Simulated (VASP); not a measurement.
# Ga3AsP2 (Imm2) in VASP: single point with r2SCAN

Aim: the single point of Ga3AsP2 with r2SCAN.

Everything below comes from runs of VASP 6.6.1. Logs are shortened: lines on timing, memory, paths and dates and some standing lists are left out, and cuts for length are marked.

### Step 1. The cell of the first run

The structure is orthorhombic, space group Imm2 (No. 44). The conventional cell has a = 3.904 Å, b = 11.712 Å, c = 5.522 Å, α = 90.00°, β = 90.00°, γ = 90.00°. Within 3.1 Å of P (site symmetry m) lie 4 Ga at 2.36 to 2.37 Å. Ga (site symmetry m) has 3 P at 2.36 to 2.37 Å and 1 As at 2.45 Å within 3.1 Å. Within 3.1 Å of Ga (site symmetry mm2) lie 2 P at 2.36 Å and 2 As at 2.43 Å. Within 3.2 Å of As (site symmetry mm2) lie 4 Ga at 2.43 to 2.45 Å.

### Step 2. Single point, r2SCAN

Input file POSCAR:

```
Ga3AsP2
1.0
   -1.9520172783      5.8562302345      2.7607697343
    1.9520172783     -5.8562302345      2.7607697343
    1.9520172783      5.8562302345     -2.7607697343
P Ga As
2 3 1
Direct
    0.3329121562      0.0003232283      0.3325889280
    0.6677343003      0.0003232283      0.6674110720
    0.5733769432      0.7443968034      0.8289801399
    0.9154166635      0.7443968034      0.1710198601
    0.2613419862      0.7613419862      0.5000000000
   -0.0007820495     -0.0007820495      0.0000000000
```

Input file INCAR.step1:

```
ALGO = Normal
EDIFF = 1E-4
ENCUT = 520
GGA = PE
ISMEAR = 0
LASPH = T
LCHARG = F
LREAL = F
LWAVE = T
NBANDS = 36
NELM = 100
PREC = Accurate
SIGMA = 0.01
```

Input file INCAR.step2:

```
ALGO = Normal
EDIFF = 1E-6
ENCUT = 520
ISIF = 2
ISMEAR = 0
ISTART = 1
LASPH = T
LCHARG = T
LELF = T
LMIXTAU = T
LREAL = F
LVHAR = T
LWAVE = F
METAGGA = R2SCAN
NBANDS = 36
NELM = 100
PREC = Accurate
SIGMA = 0.01
```

Input file KPOINTS:

```
k-points
0
Gamma
  8 8 8
```

Potentials or basis: VASP PAW PBE potentials, release 64 (P, Ga_d, As).

Launch:

```bash
$ cat potpaw_PBE.64/P/POTCAR potpaw_PBE.64/Ga_d/POTCAR potpaw_PBE.64/As/POTCAR > POTCAR
$ cp INCAR.step1 INCAR
$ mpirun -np 1 vasp_std > vasp.out
$ cp INCAR.step2 INCAR
$ mpirun -np 1 vasp_std > vasp.out
```

OUTCAR:

```text
EDIFF = 1E-6
   ENCUT = 520
   ISIF = 2
   ISMEAR = 0
   ISTART = 1
   LASPH = T
   LREAL = F
   METAGGA = R2SCAN
   NELM = 100
   PREC = Accurate

 ion  position               nearest neighbor table
   1  0.333  0.000  0.333-   4 2.36   5 2.36   3 2.37   3 2.37
   2  0.668  0.000  0.667-   3 2.36   5 2.36   4 2.37   4 2.37
   3  0.573  0.744  0.829-   2 2.36   1 2.37   1 2.37   6 2.45
   4  0.915  0.744  0.171-   1 2.36   2 2.37   2 2.37   6 2.45
   5  0.261  0.761  0.500-   2 2.36   1 2.36   6 2.43   6 2.43
   6  0.999  0.999  0.000-   5 2.43   5 2.43   4 2.45   3 2.45

  LATTYP: Found a body centered orthorhombic cell.
 ALAT       =     3.9040345566
 B/A-ratio  =     1.4143162384
 C/A-ratio  =     3.0000913924

  Lattice vectors:

 A1 = (  -1.9520172783,   5.8562302345,  -2.7607697343)
 A2 = (   1.9520172783,   5.8562302345,   2.7607697343)
 A3 = (   1.9520172783,  -5.8562302345,  -2.7607697343)

Analysis of symmetry for initial positions (statically):
=====================================================================
 Subroutine PRICEL returns:
 Original cell was already a primitive cell.

 Routine SETGRP: Setting up the symmetry group for a
 body centered orthorhombic supercell.

 Subroutine GETGRP returns: Found  4 space group operations
 (whereof  4 operations were pure point group operations)
 out of a pool of  8 trial point group operations.

The static configuration has the point symmetry C_2v.

Analysis of symmetry for dynamics (positions and initial velocities):
=====================================================================
 Subroutine PRICEL returns:
 Original cell was already a primitive cell.

 Routine SETGRP: Setting up the symmetry group for a
 body centered orthorhombic supercell.

 Subroutine GETGRP returns: Found  4 space group operations
 (whereof  4 operations were pure point group operations)
 out of a pool of  8 trial point group operations.

The dynamic configuration has the point symmetry C_2v.

 Subroutine INISYM returns: Found  4 space group operations
 (whereof  4 operations are pure point group operations),
 and found     1 'primitive' translations

----------------------------------------------------------------------------------------

                                     Primitive cell

  volume of cell :     126.2385

  direct lattice vectors                    reciprocal lattice vectors
    -1.952017278  5.856230234  2.760769734     0.000000000  0.085379157  0.181108911
     1.952017278 -5.856230234  2.760769734     0.256145274  0.000000000  0.181108911
     1.952017278  5.856230234 -2.760769734     0.256145274  0.085379157  0.000000000

  length of vectors
     6.762222530  6.762222530  6.762222530     0.200224969  0.313705019  0.270000003

  position of ions in fractional coordinates (direct lattice)
     0.332912156  0.000323228  0.332588928
     0.667734300  0.000323228  0.667411072
     0.573376943  0.744396803  0.828980140
     0.915416663  0.744396803  0.171019860
     0.261341986  0.761341986  0.500000000
     0.999217950  0.999217950  0.000000000

  ion indices of the primitive-cell ions
   primitive index   ion index
                 1           1
                 2           2
                 3           3
                 4           4
                 5           5
                 6           6

----------------------------------------------------------------------------------------

 KPOINTS: k-points

Automatic generation of k-mesh.
 Grid dimensions read from file:
 generate k-points for:    8    8    8

 Generating k-lattice:

  Cartesian coordinates                     Fractional coordinates (reciprocal lattice)
     0.000000000  0.010672395  0.022638614     0.125000000 -0.000000000  0.000000000
     0.032018159  0.000000000  0.022638614     0.000000000  0.125000000  0.000000000
     0.032018159  0.010672395  0.000000000     0.000000000 -0.000000000  0.125000000

  Length of vectors
     0.025028121  0.039213127  0.033750000

  Shift w.r.t. Gamma in fractional coordinates (k-lattice)
     0.000000000  0.000000000  0.000000000

 Subroutine IBZKPT returns following result:
 ===========================================

 Found     95 irreducible k-points:

 Following reciprocal coordinates:
            Coordinates               Weight
  0.000000  0.000000  0.000000      1.000000
  0.125000 -0.000000  0.000000      4.000000
  0.250000 -0.000000  0.000000      4.000000
  0.375000  0.000000 -0.000000      4.000000
  0.500000 -0.000000  0.000000      2.000000
  0.000000  0.125000  0.000000      4.000000
[... 16 lines left out ...]
  0.125000  0.375000  0.000000      8.000000
  0.250000  0.375000  0.000000      8.000000
 [... further k-points ...]
   k-points           NKPTS =     95   k-points in BZ     NKDIM =     95   number of bands    NBANDS=     36
   number of dos      NEDOS =    301   number of ions     NIONS =      6
   total plane-waves  NPLWV = 125000
   dimension x,y,z NGX =    50 NGY =   50 NGZ =   50
   dimension x,y,z NGXF=   100 NGYF=  100 NGZF=  100
   ions per type =               2   3   1
   NGX,Y,Z   is equivalent  to a cutoff of  12.29, 12.29, 12.29 a.u.
   NGXF,Y,Z  is equivalent  to a cutoff of  24.58, 24.58, 24.58 a.u.
 SYSTEM =  unknown system
   PREC   = accura    normal or accurate (medium, high low for compatibility)
   ISTART =      1    job   : 0-new  1-cont  2-samecut
   ICHARG =      0    charge: 1-file 2-atom 10-const
   ISPIN  =      1    spin polarized calculation?
   LNONCOLLINEAR =      F non collinear calculations
   LSORBIT =      F    spin-orbit coupling
   LASPH  =      T    aspherical Exc in radial PAW
   ENCUT  =  520.0 eV  38.22 Ry    6.18 a.u.  12.57 12.57 12.57*2*pi/ulx,y,z
   NELM   =    100;   NELMIN=  2; NELMDL=  0     # of ELM steps
   EDIFF  = 0.1E-05   stopping-criterion for ELM
   LREAL  =      F    real-space projection
   EDIFFG = 0.1E-04   stopping-criterion for IOM
   NSW    =      0    number of steps for IOM
   IBRION =     -1    ionic relax: 0-MD 1-quasi-New 2-CG
   NFREE  =      0    steps in history (QN), initial steepest desc. (CG)
   ISIF   =      2    stress and relaxation
   ISYM   =      2    0-nonsym 1-usesym 2-fastsym
   POTIM  = 0.5000    time-step for ionic-motion
   TEBEG  =    0.0;   TEEND  =   0.0 temperature during run
   PSTRESS=    0.0 pullay stress
   NELECT =      54.0000    total number of electrons
   NUPDOWN=      -1.0000    fix difference up-down
   EMIN   =  10.00;   EMAX   =-10.00  energy-range for DOS
   EFERMI =   0.00;   METHOD = LEGACY
   ISMEAR =     0;   SIGMA  =   0.01  broadening in eV -4-tet -1-fermi 0-gaus
   EFERMI_NEDOS =   21; number of points for ismear=-14 and -15
   IALGO  =     38    algorithm
   IMIX   =      4    mixing-type and parameters
     AMIX     =   0.40;   BMIX     =  1.00
     AMIX_MAG =   1.60;   BMIX_MAG =  1.00
  volume/ion in A,a.u.               =      21.04       141.98
  Fermi-wavevector in a.u.,A,eV,Ry     =   1.233508  2.330993 20.701847  1.521543
  Thomas-Fermi vector in A             =   2.368236
   LORBIT       =      0    0 simple, 1 ext, 2 COOP (PROOUT), +10 PAW based schemes
   METAGGA = R2SCAN    functional components
   LHFCALC =     F    Hartree Fock is set to
   AEXX    =    0.0000 exact exchange contribution
   IVDW    =     0    specifies the selected vdW correction
   LEPSILON=     F    determine dielectric tensor
   LRPA    =     F    only Hartree local field effects (RPA)
 non-spin polarized calculation
 Gauss-broadening in eV      SIGMA  =   0.01
  energy-cutoff  :      520.00
  volume of cell :      126.24
 maximum number of plane-waves:      3434
   NGX = 25   NGY = 25   NGZ = 25

 number of electron      53.9999998 magnetization

 Free energy of the ion-electron system (eV)
  ---------------------------------------------------
  ext. energy  EPLUGINS =         0.00000000
  ---------------------------------------------------
  free energy    TOTEN  =       -69.95761649 eV

  energy without entropy =      -69.95761649  energy(sigma->0) =      -69.95761649

 E-fermi :   4.2918     XC(G=0): -10.4431

 val. band max:        4.2156924117   @ k =   0.0000   0.0000   0.0000
 cond. band min:       5.9562591144   @ k =   0.5000  -0.0000   0.0000
 fundamental gap:      1.7405667027
 Fermi energy:         4.2917513140

 k-point     1 :       0.0000    0.0000    0.0000
  band No.  band energies     occupation
      1     -11.0162      2.00000
      2     -11.0070      2.00000
      3     -10.9129      2.00000
      4     -10.9114      2.00000
      5     -10.9065      2.00000
      6     -10.8702      2.00000
[... 28 lines left out ...]
     35      10.6286      0.00000
     36      11.8844      0.00000

 k-point     2 :       0.1250   -0.0000    0.0000
  band No.  band energies     occupation
      1     -11.0158      2.00000
      2     -11.0049      2.00000
      3     -10.9145      2.00000
      4     -10.9109      2.00000
      5     -10.9081      2.00000
      6     -10.8727      2.00000
[... 28 lines left out ...]
     35      10.2204      0.00000
     36      11.1244      0.00000

 k-point     3 :       0.2500   -0.0000    0.0000
  band No.  band energies     occupation
      1     -11.0123      2.00000
      2     -11.0013      2.00000
      3     -10.9317      2.00000
      4     -10.9056      2.00000
      5     -10.9034      2.00000
      6     -10.8788      2.00000
[... 28 lines left out ...]
     35       9.4952      0.00000
     36      10.1637      0.00000
[... 742 lines left out ...]
 k-point    23 :       0.1250    0.3750    0.0000
  band No.  band energies     occupation
      1     -11.0123      2.00000
      2     -11.0090      2.00000
      3     -10.9827      2.00000
      4     -10.8908      2.00000
      5     -10.8894      2.00000
      6     -10.8745      2.00000
[... 28 lines left out ...]
     35      10.1460      0.00000
     36      10.7775      0.00000

 k-point    24 :       0.2500    0.3750    0.0000
  band No.  band energies     occupation
      1     -11.0152      2.00000
      2     -11.0080      2.00000
      3     -10.9853      2.00000
      4     -10.8881      2.00000
      5     -10.8858      2.00000
      6     -10.8756      2.00000
[... 28 lines left out ...]
     35      10.0687      0.00000
     36      10.3131      0.00000

 [... further k-points ...]
[... 5 lines left out ...]
  --------------------------------------------------------------------------------------
  -------------------------------------------------------------------------------------
  Total        0.0151044      0.0037238      0.0195109      0.0000000      0.0000000      0.0000000
  in kB        0.1917002      0.0472615      0.2476264      0.0000000      0.0000000      0.0000000
  external PRESSURE =       0.1621960 kB  Pullay stress =       0.0000000 kB

 VOLUME and BASIS-vectors are now :
 -----------------------------------------------------------------------------
  energy-cutoff  :      520.00
  volume of cell :      126.24
      direct lattice vectors                 reciprocal lattice vectors
    -1.952017278  5.856230234  2.760769734     0.000000000  0.085379157  0.181108911
     1.952017278 -5.856230234  2.760769734     0.256145274  0.000000000  0.181108911
     1.952017278  5.856230234 -2.760769734     0.256145274  0.085379157  0.000000000

 POSITION                                       TOTAL-FORCE (eV/Angst)
 -----------------------------------------------------------------------------------
      0.00000      3.89543      0.00178        -0.000000     -0.002050     -0.004058
      0.00000      7.81703      0.00178        -0.000000      0.002050     -0.004058
      1.95202      3.85317      1.34945         0.000000     -0.011917      0.000571
      0.00000      2.00306      4.11022         0.000000      0.011917      0.000571
      1.95202      0.00000      1.44301        -0.000000      0.000000      0.007203
      0.00000      0.00000      5.51722         0.000000      0.000000     -0.000230
 -----------------------------------------------------------------------------------
    total drift:                               -0.000029     -0.000121      0.014288

  FREE ENERGIE OF THE ION-ELECTRON SYSTEM (eV)
  ---------------------------------------------------
  free  energy   TOTEN  =       -69.9576164868 eV

  energy  without entropy=      -69.9576164868  energy(sigma->0) =      -69.95761649
```

Wall time 24 min (1 thread of Intel Xeon 6975P-C (Granite Rapids), shared host); peak memory 0.63 GiB.

Results:

| Item | Value |
| --- | --- |
| Free energy | -69.9576 eV |
| Pressure | 0.0 GPa |
| Largest force | 0.012 eV/Å |
| Band gap on the k mesh | 1.74 eV (least direct gap 1.82 eV) |

Forces in eV/Å, atoms in the order of the input:
```
P    0.000 -0.002 -0.004
P    0.000  0.002 -0.004
Ga   0.000 -0.012  0.001
Ga   0.000  0.012  0.001
Ga   0.000  0.000  0.007
As   0.000  0.000  0.000
```

Caveat: the PAW data sets were made with another functional, which shifts forces and pressure a little. A k mesh can miss the band edges.
